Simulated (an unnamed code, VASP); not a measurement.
## BeCd3S2: VASP beside the unnamed code

```xyz
6
Lattice="3.7526 0.0000 0.0000 0.0000 3.7526 0.0000 0.0000 0.0000 9.0160" Properties=species:S:1:pos:R:3 pbc="T T T"
Be    1.8763    1.8763    0.0000
Cd    1.8763    0.0000    3.2667
Cd    0.0000    1.8763    5.7493
Cd    0.0000    0.0000    0.0000
S     1.8763    0.0000    6.0302
S     0.0000    1.8763    2.9858
```

Change from the starting cell: species swapped into the Hf2SiAs3 type (P-4m2, No. 115).

Alike in both runs: task relaxation of cell and atoms; functional PBE; k mesh 10 × 10 × 4; occupations gaussian, width 0.1 eV; no spin polarisation.

|  | VASP | unnamed code |
| --- | --- | --- |
| version | VASP 6.6.1 | unnamed code |
| potentials or method | VASP PAW PBE potentials, release 64 (Be, Cd, S) | scalar-relativistic, plane waves, PAW |
| plane-wave cutoff (eV) | 600 | 420 |
| valence electrons in the cell | 50 | 74 |

The unnamed code gave:

| Item | Value |
| --- | --- |
| gap on the k mesh at the Fermi level, each at its own relaxed structure (eV) | none |
| relaxed volume (Å³/atom) | 21.11 |
| relaxed length of the cell vector where the two differ most in proportion (Å) | 9.020 |

Which values does VASP return?

gap on the k mesh at the Fermi level, each at its own relaxed structure (eV): none; relaxed volume (Å³/atom): 21.24; relaxed length of the cell vector where the two differ most in proportion (Å): 9.057.

A gap of «none» marks a metal or a gap that the smearing closes. VASP's potentials hold 50 valence electrons a cell and the unnamed code's 74, so a difference there can come from the potentials and not from the codes.

Run times:

- unnamed code: 185 s of wall time on 1 thread of an Arm Neoverse V1, started by `dft run input.yaml --threads 1 --pin off --max-ram 2560MiB --backend cpu --events-out ev --progress --plain --runs-dir out`.

Each time is that of a single run on a host shared with other jobs, which can slow it. The unnamed code's time covers its whole relaxation, of 5 steps. The unnamed code was a development build.
